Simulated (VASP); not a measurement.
# B24N23 (a cell with a defect) in VASP: a series of runs

Runs on B24N23 (a cell with a defect). Level: PBE. Tasks: single point.

All numbers are computed with VASP 6.6.1; they aren't measurements. Logs are shortened: lines on timing, memory, paths and dates and some standing lists are left out, and cuts for length are marked.

### Step 1. The cell of the first run

The cell holds a defect, 47 atoms: a = 7.922 Å, b = 7.922 Å, c = 8.654 Å, α = 105.85°, β = 105.85°, γ = 113.78°.

### Step 2. Single point, PBE, collinear spin

The input, INCAR:

```
ALGO     = Normal         # electronic algorithm
EDIFF    = 1E-6           # SCF threshold, eV
ENCUT    = 520            # plane-wave cutoff, eV
GGA      = PE             # functional
ISIF     = 2              # what is computed and relaxed
ISMEAR   = 0              # smearing method
ISPIN    = 2              # spin polarisation
LASPH    = True           # aspherical terms in the spheres
LCHARG   = True           # write CHGCAR
LELF     = True           # ELF
LORBIT   = 11             # projections on sites
LREAL    = Auto         
LUSENCCL = False        
LVHAR    = True         
LWAVE    = False          # write WAVECAR
MAGMOM   = 0 0 0 0 0 0 0 0 0 0 0 0 0.5 0 0.5 0 0 0 0 0 0 0 0 0.5 0 0.5 0.5 0 0.5 0 0 0 0.5 0.5 0.5 0 0 0 0 0 0 0 0 0 0 0 0 # initial moments
NBANDS   = 126            # bands
NELM     = 150            # most SCF steps
PREC     = Accurate       # precision mode
SIGMA    = 0.05           # smearing width, eV
```

The input, KPOINTS:

```
k-points
0
Gamma
  2 2 2
```

The input, POSCAR:

```
B24N23
1.0
    3.7473600000     -2.1635390000     -6.6357000000
    3.7473600000     -2.1635390000      6.6357000000
   -7.4947200000     -4.3270790000      0.0000000000
B N
24 23
Direct
    0.7079427615      0.9582568789      0.8331790128
    0.2085213868      0.4575974773      0.8331905390
    0.3749884708      0.6245921307      0.6665821433
    0.8749247152      0.1246065038      0.6665678780
    0.0411663995      0.2916108285      0.4999255913
    0.5415764679      0.7911925969      0.4999147961
    0.7078571555      0.9581755576      0.3331835958
    0.2076860492      0.4583245998      0.3331949055
    0.3740808004      0.6252066923      0.1664513114
    0.8746180877      0.1246554472      0.1664356291
    0.0411615198      0.2915869151     -0.0002062652
    0.5413959215      0.7913411329     -0.0002302469
    0.6118316279      0.3602416323      0.8331900123
    0.1245988244      0.8741750589      0.8332800117
    0.3078634732      0.0562552247      0.6811805564
    0.7889979310      0.5390097462      0.6673368493
    0.9635338695      0.7128605118      0.5033691362
    0.4584076420      0.2097880461      0.4986602819
    0.6244337105      0.3757506693      0.3292651326
    0.1289181168      0.8794162928      0.3373699707
    0.2924342503      0.0437109111      0.1632218182
    0.7937456421      0.5437010586      0.1679322107
    0.9551908325      0.7046302239     -0.0007708159
    0.4570965590      0.2111067760     -0.0143446166
    0.9572819447      0.7065878406      0.8332933790
    0.1344560484      0.8826640496      0.6720085202
    0.6200003658      0.3707256576      0.6689626752
    0.7923645810      0.5425136328      0.4999719462
    0.2972496385      0.0483029049      0.5076739053
    0.4581161021      0.2100085831      0.3311745705
    0.9612887676      0.7110743801      0.3353919894
    0.1254657292      0.8759851475      0.1666185723
    0.6226040846      0.3741935613      0.1589714061
    0.7853374356      0.5337951035     -0.0024497840
    0.2940025731      0.0455239095     -0.0054022787
    0.8754490589      0.1241456845      0.8331941977
    0.3746190548      0.6249113178      0.8331806855
    0.5421354809      0.7905232500      0.6664599791
    0.0409209669      0.2916898324      0.6664505867
    0.2078733727      0.4582018329      0.4998450086
    0.7081345351      0.9578995454      0.4998373522
    0.8745107033      0.1248965866      0.3331870581
    0.3743429909      0.6250534480      0.3331890331
    0.5410437163      0.7917023766      0.1665175496
    0.0410813719      0.2916355097      0.1665325003
    0.2071648597      0.4588944030     -0.0000795487
    0.7085415169      0.9575214346     -0.0001131783
```

Potentials or basis: VASP PAW PBE potentials, release 64 (B, N).

Launch:

```
$ cat potpaw_PBE.64/B/POTCAR potpaw_PBE.64/N/POTCAR > POTCAR
$ mpirun -np 1 vasp_std > vasp.out
```

OUTCAR:

```text
EDIFF = 1E-6
   ENCUT = 520
   GGA = PE
   ISIF = 2
   ISMEAR = 0
   ISPIN = 2
   LASPH = True
   LORBIT = 11
   LREAL = Auto
   NELM = 150
   PREC = Accurate

 ion  position               nearest neighbor table
   1  0.708  0.958  0.833-  36 1.44  47 1.44  38 1.44
   2  0.209  0.458  0.833-  37 1.44  39 1.44  46 1.44
   3  0.375  0.625  0.667-  38 1.44  37 1.44  40 1.44
   4  0.875  0.125  0.667-  39 1.44  36 1.44  41 1.44
   5  0.041  0.292  0.500-  39 1.44  40 1.44  42 1.44
   6  0.542  0.791  0.500-  38 1.44  41 1.44  43 1.44
   7  0.708  0.958  0.333-  41 1.44  44 1.44  42 1.44
   8  0.208  0.458  0.333-  40 1.44  45 1.44  43 1.44
   9  0.374  0.625  0.166-  46 1.44  44 1.44  43 1.44
  10  0.875  0.125  0.166-  47 1.44  45 1.44  42 1.44
  11  0.041  0.292  1.000-  36 1.44  46 1.44  45 1.44
  12  0.541  0.791  1.000-  37 1.44  47 1.44  44 1.44
  13  0.612  0.360  0.833-  27 1.46  34 1.46
  14  0.125  0.874  0.833-  35 1.44  26 1.44  25 1.45
  15  0.308  0.056  0.681-  29 1.46  26 1.46
  16  0.789  0.539  0.667-  25 1.44  28 1.46  27 1.47
  17  0.964  0.713  0.503-  31 1.45  28 1.46  26 1.47
[... 28 lines left out ...]
  46  0.207  0.459  1.000-   9 1.44  11 1.44   2 1.44
  47  0.709  0.958  1.000-  10 1.44  12 1.44   1 1.44

  LATTYP: Found a face centered orthorhombic cell.
 ALAT       =     8.6541569143
 B/A-ratio  =     1.5335289308
 C/A-ratio  =     1.7320508857

  Lattice vectors:

 A1 = (  -3.7473600000,  -6.4906180000,   6.6357000000)
 A2 = (   0.0000000000,  -8.6541570000,   0.0000000000)
 A3 = (   3.7473600000,  -2.1635390000,   6.6357000000)

Analysis of symmetry for initial positions (statically):
=====================================================================
 Subroutine PRICEL returns:
 Original cell was already a primitive cell.

 Routine SETGRP: Setting up the symmetry group for a
 face centered orthorhombic supercell.

 Subroutine GETGRP returns: Found  1 space group operations
 (whereof  1 operations were pure point group operations)
 out of a pool of  8 trial point group operations.

The static configuration has the point symmetry C_1 .

Analysis of symmetry for dynamics (positions and initial velocities):
=====================================================================
 Subroutine PRICEL returns:
 Original cell was already a primitive cell.

 Routine SETGRP: Setting up the symmetry group for a
 face centered orthorhombic supercell.

 Subroutine GETGRP returns: Found  1 space group operations
 (whereof  1 operations were pure point group operations)
 out of a pool of  8 trial point group operations.

The dynamic configuration has the point symmetry C_1 .

Analysis of structural, dynamic, and magnetic symmetry:
=====================================================================
 Subroutine PRICEL returns:
 Original cell was already a primitive cell.

 Routine SETGRP: Setting up the symmetry group for a
 face centered orthorhombic supercell.

 Subroutine GETGRP returns: Found  1 space group operations
 (whereof  1 operations were pure point group operations)
 out of a pool of  8 trial point group operations.

The overall configuration has the point symmetry C_1 .

 Subroutine INISYM returns: Found  1 space group operations
 (whereof  1 operations are pure point group operations),
 and found     1 'primitive' translations

----------------------------------------------------------------------------------------

                                     Primitive cell

  volume of cell :     430.3947

  direct lattice vectors                    reciprocal lattice vectors
     3.747360000 -2.163539000 -6.635700000     0.066713641 -0.115551405 -0.075350001
[... 147 lines left out ...]
   NGX,Y,Z   is equivalent  to a cutoff of  12.59, 12.59, 12.29 a.u.
   NGXF,Y,Z  is equivalent  to a cutoff of  25.18, 25.18, 24.59 a.u.
 SYSTEM =  unknown system
   PREC   = accura    normal or accurate (medium, high low for compatibility)
   ISTART =      0    job   : 0-new  1-cont  2-samecut
   ICHARG =      2    charge: 1-file 2-atom 10-const
   ISPIN  =      2    spin polarized calculation?
   LNONCOLLINEAR =      F non collinear calculations
   LSORBIT =      F    spin-orbit coupling
   LASPH  =      T    aspherical Exc in radial PAW
   ENCUT  =  520.0 eV  38.22 Ry    6.18 a.u.  14.73 14.73 16.09*2*pi/ulx,y,z
   NELM   =    150;   NELMIN=  2; NELMDL= -5     # of ELM steps
   EDIFF  = 0.1E-05   stopping-criterion for ELM
   LREAL  =      T    real-space projection
   EDIFFG = 0.1E-04   stopping-criterion for IOM
   NSW    =      0    number of steps for IOM
   IBRION =     -1    ionic relax: 0-MD 1-quasi-New 2-CG
   NFREE  =      0    steps in history (QN), initial steepest desc. (CG)
   ISIF   =      2    stress and relaxation
   ISYM   =      2    0-nonsym 1-usesym 2-fastsym
   POTIM  = 0.5000    time-step for ionic-motion
   TEBEG  =    0.0;   TEEND  =   0.0 temperature during run
   PSTRESS=    0.0 pullay stress
   NELECT =     187.0000    total number of electrons
   NUPDOWN=      -1.0000    fix difference up-down
   EMIN   =  10.00;   EMAX   =-10.00  energy-range for DOS
   EFERMI =   0.00;   METHOD = LEGACY
   ISMEAR =     0;   SIGMA  =   0.05  broadening in eV -4-tet -1-fermi 0-gaus
   EFERMI_NEDOS =   21; number of points for ismear=-14 and -15
   IALGO  =     38    algorithm
   IMIX   =      4    mixing-type and parameters
     AMIX     =   0.40;   BMIX     =  1.00
     AMIX_MAG =   1.60;   BMIX_MAG =  1.00
  volume/ion in A,a.u.               =       9.16        61.80
  Fermi-wavevector in a.u.,A,eV,Ry     =   1.239937  2.343142 20.918202  1.537445
  Thomas-Fermi vector in A             =   2.374399
   LORBIT       =     11    0 simple, 1 ext, 2 COOP (PROOUT), +10 PAW based schemes
   GGA     = PE    functional components
   LHFCALC =     F    Hartree Fock is set to
   AEXX    =    0.0000 exact exchange contribution
   IVDW    =     0    specifies the selected vdW correction
   LEPSILON=     F    determine dielectric tensor
   LRPA    =     F    only Hartree local field effects (RPA)
 spin polarized calculation
 Gauss-broadening in eV      SIGMA  =   0.05
  energy-cutoff  :      520.00
  volume of cell :      430.39
 maximum number of plane-waves:     11612
 NGX is ok and might be reduce to    60

 number of electron     186.9999996 magnetization       0.7469454

 Free energy of the ion-electron system (eV)
  ---------------------------------------------------
  ext. energy  EPLUGINS =         0.00000000
  ---------------------------------------------------
  free energy    TOTEN  =      -405.87766283 eV

  energy without entropy =     -405.87154642  energy(sigma->0) =     -405.87460462

 E-fermi :   5.2010     XC(G=0): -10.0413

 val. band max:        5.1224778911   @ k =   0.0000   0.0000   0.0000
 cond. band min:       5.2080905449   @ k =   0.0000   0.0000   0.5000
 fundamental gap:      0.0856126538
 Fermi energy:         5.2010005233

 spin component 1

 k-point     1 :       0.0000    0.0000    0.0000
  band No.  band energies     occupation
      1     -15.5693      1.00000
      2     -15.2760      1.00000
      3     -14.1289      1.00000
      4     -14.0930      1.00000
      5     -14.0471      1.00000
      6     -14.0040      1.00000
[... 853 lines left out ...]
    104       7.9848      0.00000
    105       8.0480      0.00000
 Fermi energy:         5.2010005233

 spin component 2

 k-point     1 :       0.0000    0.0000    0.0000
  band No.  band energies     occupation
      1     -15.5617      1.00000
      2     -15.2686      1.00000
      3     -14.1165      1.00000
      4     -14.0807      1.00000
      5     -14.0382      1.00000
      6     -13.9965      1.00000
[... 853 lines left out ...]
    104       8.0493      0.00000
    105       8.1036      0.00000
 [bands above 105 left out]

------------------------ aborting loop because EDIFF is reached ----------------------------------------

  FORCE on cell =-STRESS in cart. coord.  units (eV):
  Direction    XX          YY          ZZ          XY          YZ          ZX
  --------------------------------------------------------------------------------------
  -------------------------------------------------------------------------------------
  Total       -0.4208379     -0.4805147      7.6197561      0.0470890     -0.0033167     -0.0128007
  in kB       -1.5666013     -1.7887529     28.3651266      0.1752925     -0.0123468     -0.0476514
  external PRESSURE =       8.3365908 kB  Pullay stress =       0.0000000 kB

 VOLUME and BASIS-vectors are now :
 -----------------------------------------------------------------------------
  energy-cutoff  :      520.00
  volume of cell :      430.39
      direct lattice vectors                 reciprocal lattice vectors
     3.747360000 -2.163539000 -6.635700000     0.066713641 -0.115551405 -0.075350001
     3.747360000 -2.163539000  6.635700000     0.066713641 -0.115551405  0.075350001
    -7.494720000 -4.327079000  0.000000000    -0.066713625 -0.115551405  0.000000000

 POSITION                                       TOTAL-FORCE (eV/Angst)
 -----------------------------------------------------------------------------------
     -0.00059     -7.21012      1.66101        -0.003268      0.005690      0.003301
     -3.74834     -5.04646      1.65279         0.000963      0.000263      0.006495
     -1.25006     -5.04699      1.65630        -0.003495     -0.003061     -0.000292
     -1.25014     -5.04682     -4.97889        -0.002606     -0.005578      0.003676
     -2.49977     -2.88319      1.66187        -0.001588      0.000646     -0.000160
      1.24764     -5.04667      1.65638        -0.006059     -0.000417      0.002526
[... 39 lines left out ...]
     -4.99816     -5.76778      1.67040         0.002126     -0.002801      0.002114
     -1.25053     -7.93118      1.65216         0.000025     -0.002782     -0.002667
 -----------------------------------------------------------------------------------
    total drift:                               -0.001361     -0.002891      0.001497

  FREE ENERGIE OF THE ION-ELECTRON SYSTEM (eV)
  ---------------------------------------------------
  free  energy   TOTEN  =      -405.8776628267 eV

  energy  without entropy=     -405.8715464197  energy(sigma->0) =     -405.87460462

 total charge

# of ion       s       p       d       tot
------------------------------------------
    1        0.747   1.433   0.000   2.179
    2        0.747   1.432   0.000   2.179
    3        0.748   1.436   0.000   2.183
    4        0.748   1.436   0.000   2.184
    5        0.748   1.436   0.000   2.184
    6        0.748   1.436   0.000   2.184
[... 39 lines left out ...]
   46        1.227   2.804   0.000   4.031
   47        1.227   2.804   0.000   4.031
--------------------------------------------------
tot         45.813  97.649   0.000 143.462

 magnetization (x)

# of ion       s       p       d       tot
------------------------------------------
    1        0.000   0.000   0.000   0.000
    2        0.000   0.000   0.000   0.000
    3       -0.000   0.000   0.000   0.000
    4       -0.000   0.000   0.000   0.000
    5       -0.000  -0.000   0.000  -0.000
    6       -0.000  -0.000   0.000  -0.000
[... 39 lines left out ...]
   46        0.000   0.003   0.000   0.004
   47        0.000   0.003   0.000   0.003
--------------------------------------------------
tot          0.021   0.304   0.000   0.325
```

It took 2.6 min on 1 × NVIDIA H100 80GB with 1 thread of Intel Xeon 8481C, shared host; peak memory 1.7 GiB.

What came out:

- Free energy: -405.8777 eV
- Pressure: 0.8 GPa
- Largest force: 0.020 eV/Å
- Net moment: 0.75 μB per cell
- Site moments: B +0.00, -0.00, +0.08, +0.02, +0.07, +0.01 (each value once); N +0.00, -0.00 (each value once) μB
- Valence electrons inside the program's atomic spheres: B 2.18, 1.87, 2.19, 2.12, 2.20 (each value once); N 4.02, 3.99, 4.03 (each value once)

Forces on the atoms (eV/Å):
```
B   -0.003  0.006  0.003
B    0.001  0.000  0.006
B   -0.003 -0.003  0.000
B   -0.003 -0.006  0.004
B   -0.002  0.001  0.000
B   -0.006  0.000  0.003
B    0.000  0.003 -0.002
B    0.003  0.003 -0.004
B    0.001 -0.001 -0.006
B   -0.004  0.001  0.001
B   -0.001 -0.001 -0.002
B   -0.001 -0.002  0.001
B    0.003 -0.010 -0.004
B    0.001  0.003  0.002
B    0.004  0.017  0.001
B    0.001 -0.007  0.003
B    0.007 -0.005  0.002
B    0.018  0.008 -0.001
B    0.001  0.005 -0.009
B   -0.010 -0.001 -0.002
B    0.001 -0.002  0.005
B    0.005 -0.007 -0.006
B   -0.001  0.006 -0.004
B    0.000 -0.004 -0.003
N    0.002 -0.001  0.004
N   -0.005 -0.009  0.004
N   -0.007  0.006 -0.001
N   -0.002 -0.001  0.001
N   -0.004 -0.008 -0.005
N   -0.009 -0.003 -0.006
N   -0.002  0.005  0.001
N   -0.001  0.003 -0.003
N    0.005  0.007  0.007
N   -0.004 -0.001  0.006
N    0.002  0.002 -0.001
N    0.003  0.004  0.002
N    0.001  0.001  0.007
N    0.001  0.002 -0.004
N    0.000 -0.002  0.003
N   -0.002  0.001 -0.001
N    0.005 -0.001  0.004
N    0.001  0.002 -0.001
N    0.002 -0.001 -0.002
N   -0.002 -0.002 -0.002
N    0.002 -0.002  0.000
N    0.002 -0.003  0.002
N    0.000 -0.003 -0.003
```

Levels at points of the mesh, in eV from the Fermi level:
Spin up:
```
           k point  band 91  band 92  band 93  band 94  band 95  band 96  band 97  band 98
(0.00, 0.00, 0.00)    -3.15    -3.04    -3.04    -0.08     1.24     1.48     1.55     1.56
(0.50, 0.00, 0.00)    -3.68    -3.40    -3.26    -0.43     1.44     1.48     1.51     1.55
(0.00, 0.50, 0.50)    -3.68    -3.40    -3.26    -0.43     1.44     1.48     1.50     1.55
(0.00, 0.50, 0.00)    -3.68    -3.40    -3.26    -0.43     1.44     1.48     1.51     1.55
(0.50, 0.00, 0.50)    -3.68    -3.40    -3.27    -0.43     1.43     1.49     1.50     1.55
(0.50, 0.50, 0.00)    -3.07    -2.95    -2.95     0.11     1.19     1.25     1.49     1.51
(0.00, 0.00, 0.50)    -3.49    -3.30    -3.18    -0.46     1.39     1.44     1.52     1.55
(0.50, 0.50, 0.50)    -3.60    -3.51    -3.49    -0.40     1.46     1.50     1.69     1.72
```
Spin down:
| k point | band 91 | band 92 | band 93 | band 94 | band 95 | band 96 |
| --- | --- | --- | --- | --- | --- | --- |
| (0.00, 0.00, 0.00) | -3.14 | -3.02 | -3.02 | 0.37 | 1.34 | 1.67 |
| (0.50, 0.00, 0.00) | -3.66 | -3.38 | -3.26 | 0.04 | 1.59 | 1.61 |
| (0.00, 0.50, 0.50) | -3.66 | -3.38 | -3.26 | 0.04 | 1.58 | 1.61 |
| (0.00, 0.50, 0.00) | -3.66 | -3.39 | -3.26 | 0.04 | 1.59 | 1.61 |
| (0.50, 0.00, 0.50) | -3.67 | -3.38 | -3.26 | 0.04 | 1.58 | 1.60 |
| (0.50, 0.50, 0.00) | -3.07 | -2.95 | -2.95 | 0.57 | 1.30 | 1.34 |
| (0.00, 0.00, 0.50) | -3.47 | -3.28 | -3.18 | 0.01 | 1.57 | 1.59 |
| (0.50, 0.50, 0.50) | -3.58 | -3.51 | -3.48 | 0.07 | 1.69 | 1.74 |

Caveat: the k points lie up to 0.48 Å⁻¹ apart.

[end of part 1 of 3]
